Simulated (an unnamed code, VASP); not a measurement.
## GaP: VASP beside the unnamed code

```
Ga P
1.0
     3.89332    0.00000    0.00000
     0.00000    5.50598    0.00000
     0.00000    0.00000   17.94670
Ga P
2 2
Cartesian
  0.0000 4.8177 8.0000
  1.9467 2.0647 9.9467
  1.9467 3.4412 8.0000
  0.0000 0.6882 9.9467
```

Alike in both runs: task single point; functional PBE; k mesh 8 × 6 × 1; occupations fermi-dirac, width 0.02 eV; no spin polarisation.

```csv
,VASP,unnamed code
version,VASP 6.6.1,unnamed code
potentials or method,"VASP PAW PBE potentials, release 64 (Ga_d, P), cutoff 520 eV","all-electron LAPW, scalar-relativistic"
```

VASP gave:

```
gap on the k mesh at the Fermi level (eV) : 1.06
rms of the force components (eV/Å)        : 0.589
```

Question: Estimate the unnamed code's values.

Answer: gap on the k mesh at the Fermi level (eV): 1.08; rms of the force components (eV/Å): 0.589.

The unnamed code ran all-electron here, and VASP with PAW potentials.

How long it took:

- unnamed code: 110 s of wall time on 1 thread of an Intel Xeon Platinum 8488C (Sapphire Rapids), started by `dft run input.yaml --threads 1 --pin off --max-ram 3584MiB --backend cpu --events-out ev --progress --plain --runs-dir out`.

Each time is that of a single run on a shared host, so it is rough. A time includes anything else that the run computed. The unnamed code was a development build. These times show the scale of the cost.
